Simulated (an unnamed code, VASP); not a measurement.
GaSb3: VASP beside the unnamed code

```
CELL_PARAMETERS angstrom
0.00000 3.75283 3.46386
3.75283 0.00000 3.46386
3.75283 3.75283 0.00000
ATOMIC_POSITIONS crystal
Ga 0.00000 0.00000 0.00000
Sb 0.25000 0.25000 0.25000
Sb 0.75000 0.75000 0.75000
Sb 0.50000 0.50000 0.50000
```

Alike in both runs: task single point; functional LDA; k mesh 10 × 10 × 10; occupations gaussian, width 0.15 eV; no spin polarisation.

|  | VASP | unnamed code |
| --- | --- | --- |
| version | VASP 6.6.1 | unnamed code |
| potentials or method | VASP PAW LDA potentials, release 64 (Ga_d, Sb), cutoff 520 eV | scalar-relativistic, plane waves, PAW |
| valence electrons in the cell | 28 | 58 |

The unnamed code gave:

```
gap on the k mesh at the Fermi level (eV)                     : none
pressure (GPa)                                                : -1.3
traceless stress, the component that is largest in VASP (GPa) : 0.39
```

What did VASP give for the same quantities?

gap on the k mesh at the Fermi level (eV): none; pressure (GPa): -1.3; traceless stress, the component that is largest in VASP (GPa): 0.41.

LDA's correlation is that of Perdew and Zunger in VASP and of Perdew and Wang (1992) in the unnamed code. A gap of «none» marks a metal or a gap that the smearing closes. VASP's potentials hold 28 valence electrons a cell and the unnamed code's 58, so a difference there can come from the potentials and not from the codes.

Neither program's run includes spin-orbit coupling.

How long it took:

- unnamed code: 18 s of wall time on 2 threads of an Arm Neoverse N1, started by `dft run input.yaml --threads 2 --pin off --max-ram 4096MiB --backend cpu --events-out ev --progress --plain --runs-dir out`.

Each run was timed once on a host shared with other jobs, which can slow it. A time includes anything else that the run computed. The unnamed code was a development build.
